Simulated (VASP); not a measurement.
## MgO: single point with LDA

The system is MgO, a slab with vacuum.

```
Mg O
1.0
     3.12400    0.00000    0.00000
    -1.56200    2.70546    0.00000
     0.00000    0.00000   28.00000
Mg O
1 1
Direct
  0.33333 0.66667 0.50766
  0.66667 0.33333 0.49234
```

```
Program                : VASP 6.6.1
Task                   : single point
Functional             : LDA
Potentials or basis    : VASP PAW LDA potentials, release 64 (Mg, O)
Cutoff                 : 520 eV
k mesh                 : 9 × 9 × 1
Occupations            : gaussian, width 0.02 eV
Spin                   : no spin polarisation
Dipole correction      : yes
Further INCAR settings : ALGO = Normal; EDIFF = 1e-06; NBANDS = 11; NELMDL = -8
```

```
Largest force          : 1.898 eV/Å
Band gap on the k mesh : 2.18 eV, direct
```

Forces on the atoms (eV/Å):
```
Mg   0.000  0.000 -1.898
O    0.000  0.000  1.898
```

Levels at points of the mesh, in eV from the valence-band top:
```tsv
k point	band 1	band 2	band 3	band 4	band 5	band 6	band 7	band 8
(0.00, 0.00, 0.00)	-15.18	-1.48	0.00	0.00	2.18	4.23	4.76	5.72
```

Wall time 52 s on 1 thread of Intel(R) Xeon(R) Platinum 8175M CPU @ 2.50GHz (Skylake/Cascade Lake), on a shared host, peak memory 0.26 GiB.
